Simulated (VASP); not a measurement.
A run of VASP 6.6.1:

The input INCAR:

```
SYSTEM = Pd
  PREC = Accurate
  ENCUT = 500
  EDIFF = 1E-6
  ISMEAR = 0
  SIGMA = 0.05
  LREAL = .FALSE.
  LASPH = .TRUE.
  NELM = 120
  ALGO = Normal
  ISIF = 2
  LWAVE = .FALSE.
  LCHARG = .FALSE.
  GGA = PE
  NBANDS = 11
  GGA_COMPAT = .FALSE.
```

File KPOINTS:

```
regular mesh
0
G
  18 18 18
  0 0 0
```

Contents of POSCAR:

```
Pd
1.0
    0.0000000000      1.9767249278      1.9767249278
    1.9767249278      0.0000000000      1.9767249278
    1.9767249278      1.9767249278      0.0000000000
Pd
1
Direct
    0.0000000000      0.0000000000      0.0000000000
```

Potentials or basis: VASP PAW PBE potentials, release 64 (Pd).

Command:

```sh
$ cat potpaw_PBE.64/Pd/POTCAR > POTCAR
$ mpirun -np 1 vasp_std > vasp.out
```

Hardware: 1 thread of Intel Xeon 8481C, with other jobs on the host.

How long does it take, and how much memory?

Run time: 22 s on 1 thread of Intel Xeon 8481C, with other jobs on the host, peak memory 0.15 GiB. Counts: scf iterations 11, k points 195.
